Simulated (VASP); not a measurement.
Cs, 1 atom in the cell. The structure is cubic, space group Pm-3m (No. 221). Conventional cell: a = 5.021 Å, b = 5.021 Å, c = 5.021 Å, α = 90.00°, β = 90.00°, γ = 90.00°. This isn't the form of Cs at room conditions, which is bcc.

| Item | Value |
| --- | --- |
| Program | VASP 6.6.1 |
| Task | electric field gradients |
| Functional | PBE |
| Potentials or basis | VASP PAW PBE potentials, release 64 (Cs_sv) |
| Cutoff | 520 eV |
| k mesh | 6 × 6 × 6 |
| Occupations | fermi-dirac, width 0.05 eV |
| Spin | no spin polarisation |
| Dipole correction | no |
| Further INCAR settings | ALGO = Normal; EDIFF = 1e-08; NBANDS = 10 |

Potentials or basis: VASP PAW PBE potentials, release 64 (Cs_sv).

Run with:

```bash
$ cat potpaw_PBE.64/Cs_sv/POTCAR > POTCAR
$ mpirun -np 1 vasp_std > vasp.out
```

Hardware: 1 thread of Intel Xeon 8259CL (shared host).

Q: Estimate the wall time of this run.

A: Run time: 21 s on 1 thread of Intel Xeon 8259CL, with other jobs on the host, peak memory 0.23 GiB. Counts: scf iterations 14, k points 20.
